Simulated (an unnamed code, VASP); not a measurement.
## One calculation of CaTa2, two programs

```
CELL_PARAMETERS angstrom
3.30391 0.00000 0.00000
-1.65196 2.86127 0.00000
0.00000 0.00000 14.86154
ATOMIC_POSITIONS crystal
Ca 0.33333 0.66667 0.25000
Ca 0.66667 0.33333 0.75000
Ta 0.33333 0.66667 0.56361
Ta 0.66667 0.33333 0.06361
Ta 0.33333 0.66667 0.93639
Ta 0.66667 0.33333 0.43639
```

Alike in both runs: functional PBE; k mesh 6 × 6 × 2; occupations gaussian, width 0.1 eV; no spin polarisation.

The unnamed code relaxed the structure, and its values are those at the end. VASP's run is a single point on that final structure, the one shown.

```csv
,VASP,unnamed code
version,VASP 6.6.1,unnamed code
potentials or method,"VASP PAW PBE potentials, release 64 (Ca_sv, Ta_pv)","scalar-relativistic, plane waves, PAW"
plane-wave cutoff (eV),520,420
valence electrons in the cell,64,72
```

VASP gave:

* gap on the k mesh at the Fermi level (eV): none
* pressure (GPa): 0.1

Problem. Estimate the unnamed code's values.

Solution. gap on the k mesh at the Fermi level (eV): none; pressure (GPa): 0.0.

A gap of «none» marks a metal or a gap that the smearing closes. VASP's potentials hold 64 valence electrons a cell and the unnamed code's 72, so a difference there can come from the potentials and not from the codes.

The k mesh is coarse, so the values compare programs but aren't converged. Neither program's run includes spin-orbit coupling.

Run times:

- unnamed code: 27 s of wall time on 1 thread of an Intel Xeon 6975P-C (Granite Rapids), started by `dft run input.yaml --threads 1 --pin off --max-ram 2560MiB --backend cpu --events-out ev --progress --plain --runs-dir out`.

Each run was timed once on a host shared with other jobs, which can slow it. The unnamed code's time covers its whole relaxation, of 12 steps. The unnamed code was a development build.
